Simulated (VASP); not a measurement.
# HfB2 (Fm-3m) in VASP: notebook

HfB2 is run at these levels: PBE; tasks: single point.

All numbers are computed with VASP 6.6.1; they aren't measurements. Logs are shortened: lines on timing, memory, paths and dates and some standing lists are left out, and cuts for length are marked.

### 1 The cell of the first run

Symmetry: Fm-3m, No. 225, cubic system. Conventional cell: a = 5.432 Å, b = 5.432 Å, c = 5.432 Å, α = 90.00°, β = 90.00°, γ = 90.00°. Hf (site symmetry m-3m) has 8 B at 2.35 Å within 3.1 Å. Within 3.1 Å of B (site symmetry -43m) lie 4 Hf at 2.35 Å and 6 B at 2.72 Å.

The cell was generated, and may not be a known phase.

### 2 Single point, PBE

Input file INCAR:

```
SYSTEM = HfB2
PREC = Accurate
ENCUT = 500
EDIFF = 1E-6
ISMEAR = 0
SIGMA = 0.1
LREAL = .FALSE.
LASPH = .TRUE.
NELM = 120
ALGO = Normal
ISIF = 2
LWAVE = .FALSE.
LCHARG = .FALSE.
GGA = PE
NBANDS = 15
GGA_COMPAT = .FALSE.
```

Input file KPOINTS:

```
Automatic mesh
0
G
  6 6 6
  0 0 0
```

Input file POSCAR:

```
HfB2
1.0
    0.0000000000      2.7160810092      2.7160810092
    2.7160810092      0.0000000000      2.7160810092
    2.7160810092      2.7160810092      0.0000000000
Hf B
1 2
Direct
    0.0000000000      0.0000000000      0.0000000000
    0.2500000000      0.2500000000      0.2500000000
    0.7500000000      0.7500000000      0.7500000000
```

Potentials or basis: VASP PAW PBE potentials, release 64 (Hf_pv, B).

Command:

```bash
$ cat potpaw_PBE.64/Hf_pv/POTCAR potpaw_PBE.64/B/POTCAR > POTCAR
$ mpirun -np 1 vasp_std > vasp.out
```

OUTCAR:

```text
SYSTEM = HfB2
   PREC = Accurate
   ENCUT = 500
   EDIFF = 1E-6
   ISMEAR = 0
   LREAL = .FALSE.
   LASPH = .TRUE.
   NELM = 120
   ISIF = 2
   GGA = PE

 ion  position               nearest neighbor table
   1  0.000  0.000  0.000-   3 2.35   3 2.35   3 2.35   2 2.35   3 2.35   2 2.35   2 2.35   2 2.35

   2  0.250  0.250  0.250-   1 2.35   1 2.35   1 2.35   1 2.35
   3  0.750  0.750  0.750-   1 2.35   1 2.35   1 2.35   1 2.35

  LATTYP: Found a face centered cubic cell.
 ALAT       =     5.4321620184

  Lattice vectors:

 A1 = (   0.0000000000,   2.7160810092,   2.7160810092)
 A2 = (   2.7160810092,   0.0000000000,   2.7160810092)
 A3 = (   2.7160810092,   2.7160810092,   0.0000000000)

Analysis of symmetry for initial positions (statically):
=====================================================================
 Subroutine PRICEL returns:
 Original cell was already a primitive cell.

 Routine SETGRP: Setting up the symmetry group for a
 face centered cubic supercell.

 Subroutine GETGRP returns: Found 48 space group operations
 (whereof 48 operations were pure point group operations)
 out of a pool of 48 trial point group operations.

The static configuration has the point symmetry O_h .

Analysis of symmetry for dynamics (positions and initial velocities):
=====================================================================
 Subroutine PRICEL returns:
 Original cell was already a primitive cell.

 Routine SETGRP: Setting up the symmetry group for a
 face centered cubic supercell.

 Subroutine GETGRP returns: Found 48 space group operations
 (whereof 48 operations were pure point group operations)
 out of a pool of 48 trial point group operations.

The dynamic configuration has the point symmetry O_h .

 Subroutine INISYM returns: Found 48 space group operations
 (whereof 48 operations are pure point group operations),
 and found     1 'primitive' translations

----------------------------------------------------------------------------------------

                                     Primitive cell

  volume of cell :      40.0736

  direct lattice vectors                    reciprocal lattice vectors
     0.000000000  2.716081009  2.716081009    -0.184088766  0.184088766  0.184088766
     2.716081009  0.000000000  2.716081009     0.184088766 -0.184088766  0.184088766
     2.716081009  2.716081009  0.000000000     0.184088766  0.184088766 -0.184088766

  length of vectors
     3.841118600  3.841118600  3.841118600     0.318851095  0.318851095  0.318851095

  position of ions in fractional coordinates (direct lattice)
     0.000000000  0.000000000  0.000000000
     0.250000000  0.250000000  0.250000000
     0.750000000  0.750000000  0.750000000

  ion indices of the primitive-cell ions
   primitive index   ion index
                 1           1
                 2           2
                 3           3

----------------------------------------------------------------------------------------

 KPOINTS: Automatic mesh

Automatic generation of k-mesh.
 Grid dimensions read from file:
 generate k-points for:    6    6    6

 Generating k-lattice:

  Cartesian coordinates                     Fractional coordinates (reciprocal lattice)
    -0.030681461  0.030681461  0.030681461     0.166666667  0.000000000  0.000000000
     0.030681461 -0.030681461  0.030681461     0.000000000  0.166666667  0.000000000
     0.030681461  0.030681461 -0.030681461     0.000000000  0.000000000  0.166666667

  Length of vectors
     0.053141849  0.053141849  0.053141849

  Shift w.r.t. Gamma in fractional coordinates (k-lattice)
     0.000000000  0.000000000  0.000000000

 Subroutine IBZKPT returns following result:
 ===========================================

 Found     16 irreducible k-points:

 Following reciprocal coordinates:
            Coordinates               Weight
  0.000000  0.000000  0.000000      1.000000
  0.166667  0.000000  0.000000      8.000000
  0.333333  0.000000  0.000000      8.000000
  0.500000  0.000000  0.000000      4.000000
  0.166667  0.166667  0.000000      6.000000
  0.333333  0.166667  0.000000     24.000000
[... 8 lines left out ...]
 -0.333333  0.333333  0.166667     24.000000
 -0.333333  0.500000  0.166667     12.000000
   k-points           NKPTS =     16   k-points in BZ     NKDIM =     16   number of bands    NBANDS=     15
   number of dos      NEDOS =    301   number of ions     NIONS =      3
   total plane-waves  NPLWV =  21952
   dimension x,y,z NGX =    28 NGY =   28 NGZ =   28
   dimension x,y,z NGXF=    56 NGYF=   56 NGZF=   56
   ions per type =               1   2
   NGX,Y,Z   is equivalent  to a cutoff of  12.12, 12.12, 12.12 a.u.
   NGXF,Y,Z  is equivalent  to a cutoff of  24.24, 24.24, 24.24 a.u.
 SYSTEM =  HfB2
   PREC   = accura    normal or accurate (medium, high low for compatibility)
   ISTART =      0    job   : 0-new  1-cont  2-samecut
   ICHARG =      2    charge: 1-file 2-atom 10-const
   ISPIN  =      1    spin polarized calculation?
   LNONCOLLINEAR =      F non collinear calculations
   LSORBIT =      F    spin-orbit coupling
   LASPH  =      T    aspherical Exc in radial PAW
   ENCUT  =  500.0 eV  36.75 Ry    6.06 a.u.   7.00  7.00  7.00*2*pi/ulx,y,z
   NELM   =    120;   NELMIN=  2; NELMDL= -5     # of ELM steps
   EDIFF  = 0.1E-05   stopping-criterion for ELM
   LREAL  =      F    real-space projection
   EDIFFG = 0.1E-04   stopping-criterion for IOM
   NSW    =      0    number of steps for IOM
   IBRION =     -1    ionic relax: 0-MD 1-quasi-New 2-CG
   NFREE  =      0    steps in history (QN), initial steepest desc. (CG)
   ISIF   =      2    stress and relaxation
   ISYM   =      2    0-nonsym 1-usesym 2-fastsym
   POTIM  = 0.5000    time-step for ionic-motion
   TEBEG  =    0.0;   TEEND  =   0.0 temperature during run
   PSTRESS=    0.0 pullay stress
   NELECT =      16.0000    total number of electrons
   NUPDOWN=      -1.0000    fix difference up-down
   EMIN   =  10.00;   EMAX   =-10.00  energy-range for DOS
   EFERMI =   0.00;   METHOD = LEGACY
   ISMEAR =     0;   SIGMA  =   0.10  broadening in eV -4-tet -1-fermi 0-gaus
   EFERMI_NEDOS =   21; number of points for ismear=-14 and -15
   IALGO  =     38    algorithm
   IMIX   =      4    mixing-type and parameters
     AMIX     =   0.40;   BMIX     =  1.00
     AMIX_MAG =   1.60;   BMIX_MAG =  1.00
  volume/ion in A,a.u.               =      13.36        90.14
  Fermi-wavevector in a.u.,A,eV,Ry     =   1.205486  2.278038 19.771933  1.453196
  Thomas-Fermi vector in A             =   2.341181
   LORBIT       =      0    0 simple, 1 ext, 2 COOP (PROOUT), +10 PAW based schemes
   GGA     = PE    functional components
   LHFCALC =     F    Hartree Fock is set to
   AEXX    =    0.0000 exact exchange contribution
   IVDW    =     0    specifies the selected vdW correction
   LEPSILON=     F    determine dielectric tensor
   LRPA    =     F    only Hartree local field effects (RPA)
 non-spin polarized calculation
 Gauss-broadening in eV      SIGMA  =   0.10
  energy-cutoff  :      500.00
  volume of cell :       40.07
 maximum number of plane-waves:      1034
   NGX = 13   NGY = 13   NGZ = 13

 number of electron      16.0000000 magnetization

 Free energy of the ion-electron system (eV)
  ---------------------------------------------------
  ext. energy  EPLUGINS =         0.00000000
  ---------------------------------------------------
  free energy    TOTEN  =       -21.10911534 eV

  energy without entropy =      -21.10347099  energy(sigma->0) =      -21.10629316

 E-fermi :   4.1707     XC(G=0): -11.0693

 val. band max:        4.0545701756   @ k =  -0.3333   0.1667   0.0000
 cond. band min:       4.2005610198   @ k =   0.1667   0.1667   0.0000
 fundamental gap:      0.1459908443
 Fermi energy:         4.1707158516

 k-point     1 :       0.0000    0.0000    0.0000
  band No.  band energies     occupation
      1     -25.7064      2.00000
      2     -25.7064      2.00000
      3     -25.7064      2.00000
      4      -6.1587      2.00000
      5       0.8600      2.00000
      6       0.8600      2.00000
      7       0.8600      2.00000
      8       3.4759      2.00000
      9       6.6066      0.00000
     10       6.6066      0.00000
     11       8.3636      0.00000
     12       8.3636      0.00000
     13       8.3636      0.00000
     14      14.5772      0.00000
     15      14.5772      0.00000

 k-point     2 :       0.1667    0.0000    0.0000
  band No.  band energies     occupation
      1     -25.7488      2.00000
      2     -25.7131      2.00000
      3     -25.7131      2.00000
      4      -5.6948      2.00000
      5      -0.0981      2.00000
      6       1.1338      2.00000
      7       1.1338      2.00000
      8       4.7525      0.00000
      9       5.6685      0.00000
     10       5.6685      0.00000
     11       7.8578      0.00000
     12       9.3360      0.00000
     13       9.3360      0.00000
     14      11.6254      0.00000
     15      13.8233      0.00000

 k-point     3 :       0.3333    0.0000    0.0000
  band No.  band energies     occupation
      1     -25.8322      2.00000
      2     -25.7266      2.00000
      3     -25.7266      2.00000
      4      -4.5342      2.00000
      5      -1.2427      2.00000
      6       1.6427      2.00000
      7       1.6427      2.00000
      8       5.2114      0.00000
      9       5.2114      0.00000
     10       5.9834      0.00000
     11       6.1004      0.00000
     12       8.7455      0.00000
     13       8.7455      0.00000
     14      11.1758      0.00000
     15      14.3857      0.00000
[... 199 lines left out ...]
 k-point    15 :      -0.3333    0.3333    0.1667
  band No.  band energies     occupation
      1     -25.8384      2.00000
      2     -25.7981      2.00000
      3     -25.7576      2.00000
      4      -2.4649      2.00000
      5      -1.7494      2.00000
      6       0.6658      2.00000
      7       1.3718      2.00000
      8       3.4162      2.00000
      9       4.5228      0.00000
     10       6.0522      0.00000
     11       8.2824      0.00000
     12       8.7533      0.00000
     13       9.0304      0.00000
     14      13.3530      0.00000
     15      13.4165      0.00000

 k-point    16 :      -0.3333    0.5000    0.1667
  band No.  band energies     occupation
      1     -25.8430      2.00000
      2     -25.7959      2.00000
      3     -25.7728      2.00000
      4      -1.7260      2.00000
      5      -1.7072      2.00000
      6      -0.4104      2.00000
      7       1.4092      2.00000
      8       3.6379      2.00000
      9       4.9226      0.00000
     10       5.6119      0.00000
     11       7.7702      0.00000
     12       8.9205      0.00000
     13       9.8036      0.00000
     14      13.2586      0.00000
     15      13.6840      0.00000

------------------------ aborting loop because EDIFF is reached ----------------------------------------

  FORCE on cell =-STRESS in cart. coord.  units (eV):
  Direction    XX          YY          ZZ          XY          YZ          ZX
  --------------------------------------------------------------------------------------
  -------------------------------------------------------------------------------------
  Total        0.1785381      0.1785381      0.1785381      0.0000000     -0.0000000      0.0000000
  in kB        7.1381116      7.1381116      7.1381116      0.0000000     -0.0000000      0.0000000
  external PRESSURE =       7.1381116 kB  Pullay stress =       0.0000000 kB

 VOLUME and BASIS-vectors are now :
 -----------------------------------------------------------------------------
  energy-cutoff  :      500.00
  volume of cell :       40.07
      direct lattice vectors                 reciprocal lattice vectors
     0.000000000  2.716081009  2.716081009    -0.184088766  0.184088766  0.184088766
     2.716081009  0.000000000  2.716081009     0.184088766 -0.184088766  0.184088766
     2.716081009  2.716081009  0.000000000     0.184088766  0.184088766 -0.184088766

 POSITION                                       TOTAL-FORCE (eV/Angst)
 -----------------------------------------------------------------------------------
      0.00000      0.00000      0.00000         0.000000      0.000000      0.000000
      1.35804      1.35804      1.35804        -0.000000      0.000000      0.000000
      4.07412      4.07412      4.07412         0.000000     -0.000000     -0.000000
 -----------------------------------------------------------------------------------
    total drift:                               -0.000000     -0.000000      0.000000

  FREE ENERGIE OF THE ION-ELECTRON SYSTEM (eV)
  ---------------------------------------------------
  free  energy   TOTEN  =       -21.1091153392 eV

  energy  without entropy=      -21.1034709854  energy(sigma->0) =      -21.10629316
```

It took 9.4 s on 1 thread of Intel Xeon 8481C, shared host; peak memory 0.16 GiB.

Results:

| Item | Value |
| --- | --- |
| Free energy | -21.1091 eV |
| Pressure | 0.7 GPa |
| Band gap on the k mesh | zero (bands 8 and 9 overlap by 1.25 eV) |

Caveat: spin-orbit coupling is left out, which moves the levels of the heavy elements.

### 3 Single point, PBE

Input file INCAR:

```
  ALGO = Normal
  EDIFF = 1E-6
  ENCUT = 500
  GGA = PE
  GGA_COMPAT = False
  ISIF = 2
  ISMEAR = 0
  LASPH = True
  LCHARG = True
  LELF = True
  LREAL = False
  LVHAR = True
  LWAVE = False
  NBANDS = 15
  NELM = 120
  PREC = Accurate
  SIGMA = 0.1
```

Input file KPOINTS:

```
k-points
0
Gamma
  14 14 14
```

POSCAR is that of step 2.

Potentials or basis: VASP PAW PBE potentials, release 64 (Hf_pv, B).

Command:

```bash
$ cat potpaw_PBE.64/Hf_pv/POTCAR potpaw_PBE.64/B/POTCAR > POTCAR
$ mpirun -np 1 vasp_std > vasp.out
```

Wall time 88 s (1 thread of Intel Xeon (Emerald Rapids), shared host); peak memory 0.2 GiB.

It converged, with:

* Free energy: -21.1124 eV
* Pressure: 0.4 GPa
* Band gap on the k mesh: zero (bands 8 and 9 overlap by 2.01 eV)

Levels at points of the mesh, in eV from the Fermi level:
| k point | band 4 | band 5 | band 6 | band 7 | band 8 | band 9 | band 10 | band 11 | band 12 | band 13 |
| --- | --- | --- | --- | --- | --- | --- | --- | --- | --- | --- |
| (0.00, 0.00, 0.00) | -10.51 | -3.49 | -3.49 | -3.49 | -0.88 | 2.25 | 2.25 | 4.01 | 4.01 | 4.01 |
| (0.50, 0.00, 0.00) | -8.04 | -6.16 | -2.53 | -2.53 | 0.45 | 1.35 | 1.35 | 1.90 | 3.14 | 3.14 |
| (0.50, 0.50, 0.00) | -6.06 | -6.02 | -5.44 | -1.35 | -1.35 | 1.19 | 1.19 | 2.49 | 3.88 | 5.82 |

Caveat: spin-orbit coupling is left out, which moves the levels of the heavy elements.

The gap in the log of VASP goes by the Fermi energy; the results here count the filled bands.